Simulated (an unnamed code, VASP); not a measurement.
**KBr: VASP beside the unnamed code**

POSCAR

```
KBr
1.0
    0.0000000000      3.3900876265      3.2836922682
    3.3900876265      0.0000000000      3.2836922682
    3.3900876265      3.3900876265      0.0000000000
K Br
1 1
Direct
    0.0000000000      0.0000000000      0.0000000000
    0.5000000000      0.5000000000      0.5000000000
```

Contents of INCAR.step1:

```
PREC     = Accurate       # precision mode
ENCUT    = 520            # plane-wave cutoff, eV
EDIFF    = 1E-5           # SCF threshold, eV
ISMEAR   = 0              # smearing method
SIGMA    = 0.01           # smearing width, eV
LREAL    = F              # projectors in reciprocal space
LASPH    = T              # aspherical terms in the spheres
NELM     = 60             # most SCF steps
ALGO     = Normal         # electronic algorithm
ISIF     = 2              # what is computed and relaxed
LWAVE    = T              # write WAVECAR
NBANDS   = 15             # bands
GGA      = PE             # functional
```

Contents of INCAR.step2:

```
PREC     = Accurate       # precision mode
ENCUT    = 520            # plane-wave cutoff, eV
EDIFF    = 1E-7           # SCF threshold, eV
ISMEAR   = 0              # smearing method
SIGMA    = 0.01           # smearing width, eV
LREAL    = F              # projectors in reciprocal space
LASPH    = T              # aspherical terms in the spheres
NELM     = 60             # most SCF steps
ALGO     = Normal         # electronic algorithm
ISIF     = 2              # what is computed and relaxed
LWAVE    = F              # write WAVECAR
LCHARG   = T              # write CHGCAR
GGA      = PE             # functional
LHFCALC  = T              # exact exchange
HFSCREEN = 0.2079         # screening, 1/A
PRECFOCK = Normal       
LELF     = T              # ELF
LVHAR    = T            
NBANDS   = 15             # bands
ISTART   = 1
```

File KPOINTS:

```
Automatic mesh
0
Gamma
  4 4 4
```

Input for the unnamed code:

```yaml
crystal:
  lattice:
    - [0.0, 3.3900876265, 3.2836922682]
    - [3.3900876265, 0.0, 3.2836922682]
    - [3.3900876265, 3.3900876265, 0.0]
  atoms:
    - { symbol: K, position: [0.0, 0.0, 0.0] }
    - { symbol: Br, position: [0.5, 0.5, 0.5] }
kpoints:
  mp_grid: { grid: [4, 4, 4] }
  band_path:
    path:
      - [0.0, 0.0, 0.0]
      - [0.5, 0.0, 0.5]
      - [0.625, 0.25, 0.625]
      - [0.375, 0.375, 0.75]
      - [0.5, 0.5, 0.5]
      - [0.5, 0.25, 0.75]
    npoints: 1
hamiltonian:
  xc: hse06
scf:
  occupations: { method: fixed }
  n_extra_bands: 4
output:
  forces: true
  stress: true
  eigenvalues: true
```

Change from the starting cell: epitaxial_xy strain +2.7%.

Alike in both runs: task single point; functional HSE06; k mesh 4 × 4 × 4; no spin polarisation.

|  | VASP | unnamed code |
| --- | --- | --- |
| version | VASP 6.6.1 | unnamed code |
| potentials or method | VASP PAW PBE potentials, release 64 (K_sv, Br) | plane waves, PAW |
| plane-wave cutoff (eV) | 520 | 420 |
| occupations | gaussian, width 0.01 eV | fixed |
| valence electrons in the cell | 16 | 16 |

|  | VASP | unnamed code | unnamed code less VASP |
| --- | --- | --- | --- |
| gap on the k mesh at the Fermi level (eV) | 5.46 | 5.46 | +0.002 |
| pressure (GPa) | -0.2 | -0.2 | -0.01 |
| traceless stress, the component that is largest in VASP (GPa) | 0.57 | 0.56 | -0.007 |

The unnamed code's warnings: stress exchange threshold loose, stress scf threshold loose.

Run times:

- unnamed code: 37 s of wall time on 4 threads (processor not recorded), started by `dft run input.yaml --threads 4 --pin off --max-ram 3686MiB --backend cpu --events-out ev --progress --plain --runs-dir out`.

Each run was timed once on a host shared with other jobs, which can slow it. A time includes anything else that the run computed. The unnamed code was a development build. These times show the scale of the cost.
